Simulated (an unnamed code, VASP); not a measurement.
## One calculation of SrNbO3, two programs

POSCAR

```
SrNbO3
1.0
    4.1614783100      0.0000000000      0.0000000000
    0.0000000000      4.1614783100      0.0000000000
    0.0000000000      0.0000000000      4.1614783100
Nb O Sr
1 3 1
Direct
    0.0000000000      0.0000000000      0.0000000000
    0.5000000000      0.0000000000      0.0000000000
    0.0000000000      0.5000000000      0.0000000000
    0.0000000000      0.0000000000      0.5000000000
    0.5000000000      0.5000000000      0.5000000000
```

Contents of INCAR.step1:

```
SYSTEM = SrNbO3
ALGO = Normal ; EDIFF = 1E-5
ENCUT = 660 ; GGA = PE
GGA_COMPAT = .FALSE. ; ISMEAR = 0
ISPIN = 2 ; LASPH = .TRUE.
LCHARG = .FALSE. ; LDAU = .TRUE.
LDAUJ = 0 0 0 ; LDAUL = 2 -1 -1
LDAUTYPE = 2 ; LDAUU = 1.57 0 0
LMAXMIX = 4 ; LREAL = .FALSE.
LWAVE = .TRUE. ; MAGMOM = 1 0 0 0 0
NBANDS = 32 ; NELM = 200
PREC = Accurate ; SIGMA = 0.0494
```

The input INCAR.step2:

```
SYSTEM = SrNbO3
ALGO = Normal ; EDIFF = 1E-6
ENCUT = 660 ; GGA_COMPAT = .FALSE.
ISIF = 2 ; ISMEAR = 0
ISPIN = 2 ; ISTART = 1
LASPH = .TRUE. ; LCHARG = .FALSE.
LDAU = .TRUE. ; LDAUJ = 0 0 0
LDAUL = 2 -1 -1 ; LDAUPRINT = 1
LDAUTYPE = 2 ; LDAUU = 1.57 0 0
LMAXMIX = 4 ; LMIXTAU = .TRUE.
LORBIT = 11 ; LREAL = .FALSE.
LWAVE = .FALSE. ; MAGMOM = 1 0 0 0 0
METAGGA = R2SCAN ; NBANDS = 32
NELM = 200 ; PREC = Accurate
SIGMA = 0.0494
```

File KPOINTS:

```
k-points
0
G
  6 6 6
  0 0 0
```

Input for the unnamed code:

```yaml
crystal:
  lattice:
    - [4.16147831, 0.0, 0.0]
    - [0.0, 4.16147831, 0.0]
    - [0.0, 0.0, 4.16147831]
  atoms:
    - { symbol: Nb, position: [0.0, 0.0, 0.0], spin: 1.0 }
    - { symbol: O, position: [0.5, 0.0, 0.0] }
    - { symbol: O, position: [0.0, 0.5, 0.0] }
    - { symbol: O, position: [0.0, 0.0, 0.5] }
    - { symbol: Sr, position: [0.5, 0.5, 0.5] }
kpoints:
  mp_grid: { grid: [6, 6, 6], shift: [0, 0, 0] }
  band_path:
    path:
      - [0.0, 0.0, 0.0]
      - [0.0, 0.5, 0.0]
      - [0.5, 0.5, 0.0]
      - [0.0, 0.0, 0.0]
      - [0.5, 0.5, 0.5]
      - [0.0, 0.5, 0.0]
      - [0.5, 0.5, 0.5]
      - [0.5, 0.5, 0.0]
    npoints: 8
magnetization:
  spin_polarized: true
scf:
  occupations: { method: gaussian, width: 0.0494 }
  lower_state_search: "off"
  max_iter: 200
hamiltonian:
  pseudopotentials: { kind: paw }
  xc: r2scan
  hubbard:
    projectors: all-electron-ortho-atomic
    sites: [{ species: Nb, l: d, u_eff: 1.57 }]
basis:
  ecutwfc: 500
  fft_grid_basis: typed
output:
  forces: true
  stress: true
  eigenvalues: true
  bader: true
  populations: true
  elf: true
  write_potential: true
  volumetric_format: npy
  dos:
    e_range: [-12, 8]
    de: 0.05
    projected: { site_lists: { Nb: [Nb], O: [O], Sr: [Sr] } }
checkpoint:
  read: saved_state
```

Alike in both runs: task single point; functional r2SCAN; k mesh 6 × 6 × 6; occupations gaussian, width 0.0494 eV; collinear spin; Hubbard terms Nb d U = 1.57 eV.

|  | VASP | unnamed code |
| --- | --- | --- |
| version | VASP 6.6.1 | unnamed code |
| potentials or method | VASP PAW PBE potentials, release 64 (Nb_sv, O, Sr_sv) | PAW plane waves |
| plane-wave cutoff (eV) | 660 | 500 |
| valence electrons in the cell | 41 | 41 |

|  | VASP | unnamed code | unnamed code less VASP |
| --- | --- | --- | --- |
| pressure (GPa) | -12.9 | -12.5 | +0.42 |
| net moment per atom (μB) | 0.10 | 0.17 | +0.067 |
| size of the moment on the site where the two differ most (μB) | 0.42 | 0.46 | +0.042 |

VASP's potentials were made for PBE, not for r2SCAN. Site moments also hang on the region over which each program counts them. The programs project onto different local orbitals, so the same U acts differently, and such runs can settle in different states. The unnamed code's warnings: filled band counts differ across k points, stability check not made.
